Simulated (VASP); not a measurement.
# Pt in VASP: further runs, part 2 of 2

VASP 6.6.1.

### Step 5. Relaxation of cell and atoms, PBEsol

This run uses another cell than the first one, of 16.45 Å³/atom.

The input, INCAR:

```
PREC = Accurate ; ENCUT = 500
EDIFF = 1E-7 ; ISMEAR = 0
SIGMA = 0.1 ; LREAL = F
LASPH = T ; NELM = 120
ALGO = Normal ; ISIF = 3
LWAVE = F ; LCHARG = F
GGA = PS ; IBRION = 2
NSW = 90 ; EDIFFG = -0.04
GGA_COMPAT = F ; NELMIN = 4
```

The input, KPOINTS:

```
regular mesh
0
Gamma
  8 8 8
```

The input, POSCAR:

```
Pt
1.0
   -1.3931646063      1.3931646063      2.1194967117
    1.3931646063     -1.3931646063      2.1194967117
    1.3931646063      1.3931646063     -2.1194967117
Pt
1
Direct
    0.0000000000      0.0000000000      0.0000000000
```

Potentials or basis: VASP PAW PBE potentials, release 64 (Pt).

Launch:

```sh
> cat potpaw_PBE.64/Pt/POTCAR > POTCAR
> mpirun -np 1 vasp_std > vasp.out
```

OUTCAR:

```text
PREC = Accurate
   ENCUT = 500
   EDIFF = 1E-7
   ISMEAR = 0
   LREAL = F
   LASPH = T
   NELM = 120
   ISIF = 3
   GGA = PS
   IBRION = 2
   NSW = 90
   EDIFFG = -0.04
   NELMIN = 4

 ion  position               nearest neighbor table
   1  0.000  0.000  0.000-

  LATTYP: Found a body centered tetragonal cell.
 ALAT       =     2.7863292126
 C/A-ratio  =     1.5213541186

  Lattice vectors:

 A1 = (  -1.3931646063,   1.3931646063,   2.1194967117)
 A2 = (   1.3931646063,  -1.3931646063,   2.1194967117)
 A3 = (   1.3931646063,   1.3931646063,  -2.1194967117)

Analysis of symmetry for initial positions (statically):
=====================================================================
 Subroutine PRICEL returns:
 Original cell was already a primitive cell.

 Routine SETGRP: Setting up the symmetry group for a
 body centered tetragonal supercell.

 Subroutine GETGRP returns: Found 16 space group operations
 (whereof 16 operations were pure point group operations)
 out of a pool of 16 trial point group operations.

The static configuration has the point symmetry D_4h.

Analysis of symmetry for dynamics (positions and initial velocities):
=====================================================================
 Subroutine PRICEL returns:
 Original cell was already a primitive cell.

[... 156 lines left out ...]

 E-fermi :   9.3935     XC(G=0): -13.1203

 val. band max:        9.3930449323   @ k =   0.1250   0.1250   0.1250
 cond. band min:       9.3993664957   @ k =   0.2500   0.1250  -0.0000
 fundamental gap:      0.0063215634
 Fermi energy:         9.3935177873

 k-point     1 :       0.0000    0.0000    0.0000
  band No.  band energies     occupation
      1       0.1501      2.00000
      2       5.6695      2.00000
      3       6.4589      2.00000
      4       6.4589      2.00000
      5       7.5616      2.00000
      6       8.4872      2.00000
      7      24.4040      0.00000
      8      27.7727      0.00000
      9      29.3106      0.00000
[... 374 lines left out ...]
  FREE ENERGIE OF THE ION-ELECTRON SYSTEM (eV)
  ---------------------------------------------------
  free  energy   TOTEN  =        -6.9374479341 eV

  energy  without entropy=       -6.9268758520  energy(sigma->0) =       -6.93216189

[... ionic steps 4 to 7 ...]

--------------------------------------- Ionic step        8  -------------------------------------------

 number of electron       9.9999999 magnetization

------------------------ aborting loop because EDIFF is reached ----------------------------------------
[... 65 lines left out ...]
--------------------------------------- Ionic step       10  -------------------------------------------

 number of electron       9.9999999 magnetization

 Free energy of the ion-electron system (eV)
  ---------------------------------------------------
  ext. energy  EPLUGINS =         0.00000000
  ---------------------------------------------------
  free energy    TOTEN  =        -6.95787786 eV

  energy without entropy =       -6.94912150  energy(sigma->0) =       -6.95349968

 E-fermi :  11.1573     XC(G=0): -13.6727

 val. band max:       11.1572488586   @ k =   0.2500   0.1250  -0.0000
 cond. band min:      11.1579375332   @ k =  -0.1250   0.2500   0.1250
 fundamental gap:      0.0006886746
 Fermi energy:        11.1572627363

 k-point     1 :       0.0000    0.0000    0.0000
  band No.  band energies     occupation
      1       0.8538      2.00000
      2       7.3469      2.00000
      3       7.3529      2.00000
      4       7.3529      2.00000
      5       9.5435      2.00000
      6       9.5511      2.00000
      7      25.8346      0.00000
      8      30.8174      0.00000
      9      30.8313      0.00000
[... 304 lines left out ...]
  FREE ENERGIE OF THE ION-ELECTRON SYSTEM (eV)
  ---------------------------------------------------
  free  energy   TOTEN  =        -6.9578778632 eV

  energy  without entropy=       -6.9491214957  energy(sigma->0) =       -6.95349968

 reached required accuracy - stopping structural energy minimisation
```

CONTCAR:

```text
Pt
   1.00000000000000
    -1.3833282774091624    1.3833282774091624    1.9573601855450289
     1.3833282774091624   -1.3833282774091624    1.9573601855450289
     1.3833282774091624    1.3833282774091624   -1.9573601855450289
  Pt
     1
Direct
     0.0000000000000000    0.0000000000000000    0.0000000000000000

  0.00000000E+00  0.00000000E+00  0.00000000E+00
```

It took 32 s on 1 thread of Intel Xeon 6975P-C (Granite Rapids), shared host; peak memory 0.15 GiB.

What came out:

```
Free energy                           : -6.9579 eV
Relaxed volume                        : 14.98 Å³/atom
Relaxed cell                          : a = 2.767 Å, b = 2.767 Å, c = 2.767 Å, α = 120.02°, β = 120.02°, γ = 89.97°
Space group after relaxing (to 0.1 Å) : Fm-3m (No. 225)
Pressure after relaxing               : 0.0 GPa
Band gap on the k mesh                : zero (bands 5 and 6 overlap by 2.25 eV)
```

Final structure:
```
Pt
1.0
    -1.38333    1.38333    1.95736
     1.38333   -1.38333    1.95736
     1.38333    1.38333   -1.95736
Pt
1
Cartesian
  0.0000 0.0000 0.0000
```

Levels at points of the mesh, in eV from the Fermi level:
| k point | band 3 | band 4 | band 5 | band 6 | band 7 | band 8 |
| --- | --- | --- | --- | --- | --- | --- |
| (0.00, 0.00, 0.00) | -3.80 | -3.80 | -1.61 | -1.61 | 14.68 | 19.66 |
| (0.50, 0.00, 0.00) | -3.86 | -0.51 | 0.08 | 0.08 | 5.90 | 14.23 |
| (0.50, 0.50, 0.00) | 0.05 | 0.53 | 0.53 | 1.77 | 8.95 | 11.42 |
| (0.50, 0.50, 0.50) | 0.05 | 0.53 | 0.53 | 1.75 | 8.94 | 11.43 |

Caveat: the PAW data sets were made with another functional, which shifts forces and pressure a little; spin-orbit coupling is left out, which moves the levels of the heavy elements.

### Step 6. Summary

```csv
task,cell,k mesh,gap on the mesh (eV),pressure (GPa)
single point,"a = 2.769 Å, angles 120.0, 120.0, 90.0°, 1 atom",8 × 8 × 8,none,-0.4
single point,"a = 2.894 Å, angles 122.4, 122.4, 85.8°, 1 atom",8 × 8 × 8,none,-20.4
single point,"a = 2.767 Å, angles 60.1°, 1 atom",9 × 9 × 9,none,-0.3
relaxation of cell and atoms,"relaxed from a = 2.894 Å, angles 122.4, 122.4, 85.8°, 1 atom",8 × 8 × 8,none,0.0
```

Alike in all rows: level PBEsol; potentials or basis VASP PAW PBE potentials, release 64 (Pt); no spin polarisation; cutoff (eV) 500; smearing gaussian 0.1 eV.

Caveats: the PAW data sets were made with another functional, which shifts forces and pressure a little; spin-orbit coupling is left out, which moves the levels of the heavy elements; the cell stands under tension (at least some runs).

Total energies depend on the potentials used, so only differences within one code and one set of settings carry meaning.
